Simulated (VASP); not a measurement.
# BeH2 (P4_1) in VASP: further runs

Runs on BeH2. Level: PBE. Tasks: single point, relaxation of cell and atoms.

Program: VASP 6.6.1. These are calculated values, not measurements. Logs are shortened: lines on timing, memory, paths and dates and some standing lists are left out, and cuts for length are marked.

## Step 1: The cell of the first run

The structure is tetragonal, space group P4_1 (No. 76). Conventional cell: a = 5.172 Å, b = 5.172 Å, c = 4.054 Å, α = 90.00°, β = 90.00°, γ = 90.00°. Be (site symmetry 1) has 4 H at 1.42 to 1.43 Å within 1.9 Å. H (site symmetry 1) has 2 Be at 1.43 Å within 1.9 Å. Within 1.9 Å of H (site symmetry 1) lie 2 Be at 1.42 Å.

## Step 2: Single point, PBE

INCAR

```
SYSTEM = BeH2
ALGO     = Normal         ! electronic algorithm
EDIFF    = 1E-6           ! SCF threshold, eV
ENCUT    = 520            ! plane-wave cutoff, eV
GGA      = PE             ! functional
ISIF     = 2              ! what is computed and relaxed
ISMEAR   = 0              ! smearing method
LASPH    = .TRUE.         ! aspherical terms in the spheres
LCHARG   = .FALSE.        ! write CHGCAR
LREAL    = .FALSE.        ! projectors in reciprocal space
LWAVE    = .FALSE.        ! write WAVECAR
NBANDS   = 20             ! bands
NELM     = 100            ! most SCF steps
PREC     = Accurate       ! precision mode
SIGMA    = 0.02           ! smearing width, eV
```

KPOINTS

```
k-points
0
G
  6 6 6
  0 0 0
```

POSCAR

```
BeH2
1.0
    5.1716197956      0.0000000000      0.0000000000
    0.0000000000      5.1716197956      0.0000000000
    0.0000000000      0.0000000000      4.0538779861
Be H
4 8
Direct
    0.3556842769      0.0019518205      0.7889907077
    0.6443157231      0.9980481795      0.2889907077
    0.9980481795      0.3556842769      0.0389907077
    0.0019518205      0.6443157231      0.5389907077
    0.5171034161      0.1280819688      0.5531929211
    0.4828965839      0.8719180312      0.0531929211
    0.2039422961      0.2149735771      0.8939757213
    0.2149735771      0.7960577039      0.6439757213
    0.7850264229      0.2039422961      0.1439757213
    0.7960577039      0.7850264229      0.3939757213
    0.8719180312      0.5171034161      0.8031929211
    0.1280819688      0.4828965839      0.3031929211
```

Potentials or basis: VASP PAW PBE potentials, release 64 (Be, H).

Started as:

```console
> cat potpaw_PBE.64/Be/POTCAR potpaw_PBE.64/H/POTCAR > POTCAR
> mpirun -np 1 vasp_std > vasp.out
```

OUTCAR:

```text
SYSTEM = BeH2
   EDIFF = 1E-6
   ENCUT = 520
   GGA = PE
   ISIF = 2
   ISMEAR = 0
   LASPH = .TRUE.
   LREAL = .FALSE.
   NELM = 100
   PREC = Accurate

 ion  position               nearest neighbor table
   1  0.356  0.002  0.789-   8 1.42   7 1.42   6 1.43   5 1.43
   2  0.644  0.998  0.289-   9 1.42  10 1.42   5 1.43   6 1.43
   3  0.998  0.356  0.039-   7 1.42   9 1.42  12 1.43  11 1.43
   4  0.002  0.644  0.539-  10 1.42   8 1.42  11 1.43  12 1.43
   5  0.517  0.128  0.553-   2 1.43   1 1.43
   6  0.483  0.872  0.053-   1 1.43   2 1.43
   7  0.204  0.215  0.894-   3 1.42   1 1.42
   8  0.215  0.796  0.644-   1 1.42   4 1.42
   9  0.785  0.204  0.144-   2 1.42   3 1.42
  10  0.796  0.785  0.394-   4 1.42   2 1.42
  11  0.872  0.517  0.803-   4 1.43   3 1.43
  12  0.128  0.483  0.303-   3 1.43   4 1.43

  LATTYP: Found a simple tetragonal cell.
 ALAT       =     5.1716197956
 C/A-ratio  =     0.7838700729

  Lattice vectors:

 A1 = (   5.1716197956,   0.0000000000,   0.0000000000)
 A2 = (   0.0000000000,   5.1716197956,   0.0000000000)
 A3 = (   0.0000000000,   0.0000000000,   4.0538779861)

Analysis of symmetry for initial positions (statically):
=====================================================================
 Subroutine PRICEL returns:
 Original cell was already a primitive cell.

 Routine SETGRP: Setting up the symmetry group for a
 simple tetragonal supercell.

 Subroutine GETGRP returns: Found  4 space group operations
 (whereof  1 operations were pure point group operations)
 out of a pool of 16 trial point group operations.

The static configuration has the point symmetry C_1 .
 The point group associated with its full space group is C_1 .

Analysis of symmetry for dynamics (positions and initial velocities):
=====================================================================
 Subroutine PRICEL returns:
 Original cell was already a primitive cell.

 Routine SETGRP: Setting up the symmetry group for a
 simple tetragonal supercell.

 Subroutine GETGRP returns: Found  4 space group operations
 (whereof  1 operations were pure point group operations)
 out of a pool of 16 trial point group operations.

The dynamic configuration has the point symmetry C_1 .
 The point group associated with its full space group is C_1 .

 Subroutine INISYM returns: Found  4 space group operations
 (whereof  1 operations are pure point group operations),
 and found     1 'primitive' translations

----------------------------------------------------------------------------------------

                                     Primitive cell

  volume of cell :     108.4236

  direct lattice vectors                    reciprocal lattice vectors
     5.171619796  0.000000000  0.000000000     0.193363016  0.000000000  0.000000000
     0.000000000  5.171619796  0.000000000     0.000000000  0.193363016  0.000000000
     0.000000000  0.000000000  4.053877986     0.000000000  0.000000000  0.246677380

  length of vectors
     5.171619796  5.171619796  4.053877986     0.193363016  0.193363016  0.246677380

  position of ions in fractional coordinates (direct lattice)
     0.355684277  0.001951820  0.788990708
     0.644315723  0.998048180  0.288990708
     0.998048180  0.355684277  0.038990708
     0.001951820  0.644315723  0.538990708
     0.517103416  0.128081969  0.553192921
     0.482896584  0.871918031  0.053192921
     0.203942296  0.214973577  0.893975721
     0.214973577  0.796057704  0.643975721
     0.785026423  0.203942296  0.143975721
     0.796057704  0.785026423  0.393975721
     0.871918031  0.517103416  0.803192921
     0.128081969  0.482896584  0.303192921

  ion indices of the primitive-cell ions
   primitive index   ion index
                 1           1
                 2           2
                 3           3
                 4           4
                 5           5
                 6           6
                 7           7
                 8           8
                 9           9
                10          10
                11          11
                12          12

----------------------------------------------------------------------------------------

 KPOINTS: k-points

Automatic generation of k-mesh.
 Grid dimensions read from file:
 generate k-points for:    6    6    6

 Generating k-lattice:

  Cartesian coordinates                     Fractional coordinates (reciprocal lattice)
     0.032227169  0.000000000  0.000000000     0.166666667  0.000000000  0.000000000
     0.000000000  0.032227169  0.000000000     0.000000000  0.166666667  0.000000000
     0.000000000  0.000000000  0.041112897     0.000000000  0.000000000  0.166666667

  Length of vectors
     0.032227169  0.032227169  0.041112897

  Shift w.r.t. Gamma in fractional coordinates (k-lattice)
     0.000000000  0.000000000  0.000000000

 Subroutine IBZKPT returns following result:
 ===========================================

 Found     44 irreducible k-points:

 Following reciprocal coordinates:
            Coordinates               Weight
  0.000000  0.000000  0.000000      1.000000
  0.166667  0.000000  0.000000      4.000000
  0.333333  0.000000  0.000000      4.000000
  0.500000  0.000000  0.000000      2.000000
  0.166667  0.166667  0.000000      4.000000
  0.333333  0.166667  0.000000      4.000000
[... 16 lines left out ...]
  0.000000  0.000000  0.333333      2.000000
  0.166667  0.000000  0.333333      8.000000
 [... further k-points ...]
   k-points           NKPTS =     44   k-points in BZ     NKDIM =     44   number of bands    NBANDS=     20
   number of dos      NEDOS =    301   number of ions     NIONS =     12
   total plane-waves  NPLWV =  48000
   dimension x,y,z NGX =    40 NGY =   40 NGZ =   30
   dimension x,y,z NGXF=    80 NGYF=   80 NGZF=   60
   ions per type =               4   8
   NGX,Y,Z   is equivalent  to a cutoff of  12.86, 12.86, 12.30 a.u.
   NGXF,Y,Z  is equivalent  to a cutoff of  25.72, 25.72, 24.61 a.u.
 SYSTEM =  BeH2
   PREC   = accura    normal or accurate (medium, high low for compatibility)
   ISTART =      0    job   : 0-new  1-cont  2-samecut
   ICHARG =      2    charge: 1-file 2-atom 10-const
   ISPIN  =      1    spin polarized calculation?
   LNONCOLLINEAR =      F non collinear calculations
   LSORBIT =      F    spin-orbit coupling
   LASPH  =      T    aspherical Exc in radial PAW
   ENCUT  =  520.0 eV  38.22 Ry    6.18 a.u.   9.62  9.62  7.54*2*pi/ulx,y,z
   NELM   =    100;   NELMIN=  2; NELMDL= -5     # of ELM steps
   EDIFF  = 0.1E-05   stopping-criterion for ELM
   LREAL  =      F    real-space projection
   EDIFFG = 0.1E-04   stopping-criterion for IOM
   NSW    =      0    number of steps for IOM
   IBRION =     -1    ionic relax: 0-MD 1-quasi-New 2-CG
   NFREE  =      0    steps in history (QN), initial steepest desc. (CG)
   ISIF   =      2    stress and relaxation
   ISYM   =      2    0-nonsym 1-usesym 2-fastsym
   POTIM  = 0.5000    time-step for ionic-motion
   TEBEG  =    0.0;   TEEND  =   0.0 temperature during run
   PSTRESS=    0.0 pullay stress
   NELECT =      16.0000    total number of electrons
   NUPDOWN=      -1.0000    fix difference up-down
   EMIN   =  10.00;   EMAX   =-10.00  energy-range for DOS
   EFERMI =   0.00;   METHOD = LEGACY
   ISMEAR =     0;   SIGMA  =   0.02  broadening in eV -4-tet -1-fermi 0-gaus
   EFERMI_NEDOS =   21; number of points for ismear=-14 and -15
   IALGO  =     38    algorithm
   IMIX   =      4    mixing-type and parameters
     AMIX     =   0.40;   BMIX     =  1.00
     AMIX_MAG =   1.60;   BMIX_MAG =  1.00
  volume/ion in A,a.u.               =       9.04        60.97
  Fermi-wavevector in a.u.,A,eV,Ry     =   0.865114  1.634829 10.182912  0.748423
  Thomas-Fermi vector in A             =   1.983310
   LORBIT       =      0    0 simple, 1 ext, 2 COOP (PROOUT), +10 PAW based schemes
   GGA     = PE    functional components
   LHFCALC =     F    Hartree Fock is set to
   AEXX    =    0.0000 exact exchange contribution
   IVDW    =     0    specifies the selected vdW correction
   LEPSILON=     F    determine dielectric tensor
   LRPA    =     F    only Hartree local field effects (RPA)
 non-spin polarized calculation
 Gauss-broadening in eV      SIGMA  =   0.02
  energy-cutoff  :      520.00
  volume of cell :      108.42
 maximum number of plane-waves:      2940
 NGX is ok and might be reduce to    40
   NGX = 19   NGY = 19   NGZ = 15

 number of electron      16.0000000 magnetization

 Free energy of the ion-electron system (eV)
  ---------------------------------------------------
  ext. energy  EPLUGINS =         0.00000000
  ---------------------------------------------------
  free energy    TOTEN  =       -42.44272980 eV

  energy without entropy =      -42.44272980  energy(sigma->0) =      -42.44272980

 E-fermi :  -2.7466     XC(G=0):  -7.4278

 val. band max:       -2.8524287703   @ k =   0.5000   0.5000   0.0000
 cond. band min:       3.1029710572   @ k =   0.5000   0.0000   0.5000
 fundamental gap:      5.9553998276
 Fermi energy:        -2.7466294745

 k-point     1 :       0.0000    0.0000    0.0000
  band No.  band energies     occupation
      1      -8.8516      2.00000
      2      -5.9946      2.00000
      3      -5.3384      2.00000
      4      -5.3384      2.00000
      5      -3.6369      2.00000
      6      -3.6369      2.00000
[... 12 lines left out ...]
     19       9.0772      0.00000
     20       9.1290      0.00000

 k-point     2 :       0.1667    0.0000    0.0000
  band No.  band energies     occupation
      1      -8.7464      2.00000
      2      -6.5116      2.00000
      3      -5.2517      2.00000
      4      -4.9177      2.00000
      5      -3.7636      2.00000
      6      -3.6480      2.00000
[... 12 lines left out ...]
     19       8.6274      0.00000
     20       9.4108      0.00000

 k-point     3 :       0.3333    0.0000    0.0000
  band No.  band energies     occupation
      1      -8.4396      2.00000
      2      -7.2392      2.00000
      3      -5.0078      2.00000
      4      -4.4561      2.00000
      5      -4.0989      2.00000
      6      -3.6977      2.00000
[... 12 lines left out ...]
     19       8.6723      0.00000
     20       9.4049      0.00000

 k-point     4 :       0.5000    0.0000    0.0000
  band No.  band energies     occupation
      1      -8.0636      2.00000
      2      -7.7680      2.00000
      3      -4.7491      2.00000
      4      -4.4610      2.00000
      5      -4.1868      2.00000
      6      -3.7596      2.00000
[... 429 lines left out ...]
 k-point    23 :       0.0000    0.0000    0.3333
  band No.  band energies     occupation
      1      -8.1245      2.00000
      2      -6.2194      2.00000
      3      -5.4622      2.00000
      4      -4.9504      2.00000
      5      -4.3679      2.00000
      6      -3.7483      2.00000
[... 12 lines left out ...]
     19       8.4867      0.00000
     20      10.0114      0.00000

 k-point    24 :       0.1667    0.0000    0.3333
  band No.  band energies     occupation
      1      -8.0255      2.00000
      2      -6.2659      2.00000
      3      -5.7057      2.00000
      4      -4.8594      2.00000
      5      -4.2600      2.00000
      6      -3.8721      2.00000
[... 12 lines left out ...]
     19       8.7389      0.00000
     20       9.7948      0.00000

 [... further k-points ...]

------------------------ aborting loop because EDIFF is reached ----------------------------------------

  FORCE on cell =-STRESS in cart. coord.  units (eV):
  Direction    XX          YY          ZZ          XY          YZ          ZX
  --------------------------------------------------------------------------------------
  -------------------------------------------------------------------------------------
  Total       -0.0075018     -0.0075018     -0.0647417     -0.0000000     -0.0000000      0.0000000
  in kB       -0.1108536     -0.1108536     -0.9566898     -0.0000000     -0.0000000      0.0000000
  external PRESSURE =      -0.3927990 kB  Pullay stress =       0.0000000 kB

 VOLUME and BASIS-vectors are now :
 -----------------------------------------------------------------------------
  energy-cutoff  :      520.00
  volume of cell :      108.42
      direct lattice vectors                 reciprocal lattice vectors
     5.171619796  0.000000000  0.000000000     0.193363016  0.000000000  0.000000000
     0.000000000  5.171619796  0.000000000     0.000000000  0.193363016  0.000000000
     0.000000000  0.000000000  4.053877986     0.000000000  0.000000000  0.246677380

 POSITION                                       TOTAL-FORCE (eV/Angst)
 -----------------------------------------------------------------------------------
      1.83946      0.01009      3.19847        -0.002628      0.000808      0.005738
      3.33216      5.16153      1.17153         0.002628     -0.000808      0.005738
      5.16153      1.83946      0.15806        -0.000808     -0.002628      0.005738
      0.01009      3.33216      2.18500         0.000808      0.002628      0.005738
      2.67426      0.66239      2.24258         0.004229      0.002449     -0.002139
      2.49736      4.50923      0.21564        -0.004229     -0.002449     -0.002139
      1.05471      1.11176      3.62407         0.010644     -0.004537     -0.003599
      1.11176      4.11691      2.61060        -0.004537     -0.010644     -0.003599
      4.05986      1.05471      0.58366         0.004537      0.010644     -0.003599
      4.11691      4.05986      1.59713        -0.010644      0.004537     -0.003599
      4.50923      2.67426      3.25605        -0.002449      0.004229     -0.002139
      0.66239      2.49736      1.22911         0.002449     -0.004229     -0.002139
 -----------------------------------------------------------------------------------
    total drift:                                0.000000     -0.000000      0.000130

  FREE ENERGIE OF THE ION-ELECTRON SYSTEM (eV)
  ---------------------------------------------------
  free  energy   TOTEN  =       -42.4427298002 eV

  energy  without entropy=      -42.4427298002  energy(sigma->0) =      -42.44272980
```

Run time: 2.4 min. Hardware: 1 thread of AMD EPYC 7R13, shared host; peak memory 0.21 GiB.

Results:

| Property | Result |
| --- | --- |
| Free energy | -42.4427 eV |
| Pressure | 0.0 GPa |
| Largest force | 0.012 eV/Å |
| Band gap on the k mesh | 5.96 eV, indirect (least direct gap 6.67 eV) |

Forces in eV/Å, atoms in the order of the input:
```
Be  -0.003  0.001  0.006
Be   0.003 -0.001  0.006
Be  -0.001 -0.003  0.006
Be   0.001  0.003  0.006
H    0.004  0.002 -0.002
H   -0.004 -0.002 -0.002
H    0.011 -0.005 -0.004
H   -0.005 -0.011 -0.004
H    0.005  0.011 -0.004
H   -0.011  0.005 -0.004
H   -0.002  0.004 -0.002
H    0.002 -0.004 -0.002
```

## Step 3: Relaxation of cell and atoms, PBE

INCAR

```
SYSTEM = BeH2
PREC = Accurate
ENCUT = 600
EDIFF = 1E-6
ISMEAR = 0
SIGMA = 0.02
LREAL = .FALSE.
LASPH = .TRUE.
NELM = 100
ALGO = Normal
ISIF = 3
LWAVE = .FALSE.
LCHARG = .FALSE.
GGA = PE
IBRION = 2
NSW = 100
EDIFFG = -0.01
```

KPOINTS

```
regular mesh
0
G
  6 6 6
  0 0 0
```

POSCAR is that of step 2.

Potentials or basis: VASP PAW PBE potentials, release 64 (Be, H).

Started as:

```console
> cat potpaw_PBE.64/Be/POTCAR potpaw_PBE.64/H/POTCAR > POTCAR
> mpirun -np 1 vasp_std > vasp.out
```

Wall time 2.9 min (1 thread of AMD EPYC 7R13, shared host); peak memory 0.23 GiB.

It converged, with:

- Free energy: -42.4471 eV
- Relaxed volume: 9.04 Å³/atom
- Relaxed cell: a = 5.173 Å, b = 5.173 Å, c = 4.054 Å, α = 90.00°, β = 90.00°, γ = 90.00°
- Space group after relaxing (to 0.05 Å): P4_1 (No. 76)
- Energy gained by relaxing: 0.0 meV/atom
- Ionic steps: 2
- Pressure after relaxing: 0.0 GPa
- Largest force after relaxing: 0.004 eV/Å
- Band gap on the k mesh: 5.95 eV, indirect (least direct gap 6.67 eV)

Forces on the atoms (eV/Å):
```
Be  -0.001 -0.004 -0.002
Be   0.001  0.004 -0.002
Be   0.004 -0.001 -0.002
Be  -0.004  0.001 -0.002
H    0.000 -0.001  0.001
H    0.000  0.001  0.001
H    0.003  0.001  0.000
H    0.001 -0.003  0.000
H   -0.001  0.003  0.000
H   -0.003 -0.001  0.000
H    0.001  0.000  0.001
H   -0.001  0.000  0.001
```

Final structure:
```
CELL_PARAMETERS angstrom
5.17299 0.00000 0.00000
0.00000 5.17299 0.00000
0.00000 0.00000 4.05402
ATOMIC_POSITIONS crystal
Be 0.35566 0.00196 0.78906
Be 0.64434 0.99804 0.28906
Be 0.99804 0.35566 0.03906
Be 0.00196 0.64434 0.53906
H 0.51714 0.12810 0.55316
H 0.48286 0.87190 0.05316
H 0.20404 0.21493 0.89394
H 0.21493 0.79596 0.64394
H 0.78507 0.20404 0.14394
H 0.79596 0.78507 0.39394
H 0.87190 0.51714 0.80316
H 0.12810 0.48286 0.30316
```

Levels at points of the mesh, in eV from the valence-band top:
```
           k point  band 5  band 6  band 7  band 8  band 9  band 10  band 11  band 12
(0.00, 0.00, 0.00)   -0.78   -0.78   -0.51   -0.39    6.73     6.73     7.44     8.31
(0.50, 0.00, 0.00)   -1.33   -0.91   -0.51   -0.35    6.56     7.19     7.26     8.18
(0.50, 0.50, 0.00)   -0.62   -0.49    0.00    0.00    7.00     7.29     7.75     7.75
(0.00, 0.00, 0.50)   -1.10   -1.10   -1.09   -1.09    6.25     6.25     7.42     7.42
(0.50, 0.00, 0.50)   -1.06   -1.06   -0.73   -0.73    5.95     5.95     6.36     6.36
(0.50, 0.50, 0.50)   -1.45   -1.45   -1.26   -1.26    7.43     7.43     7.73     7.73
```
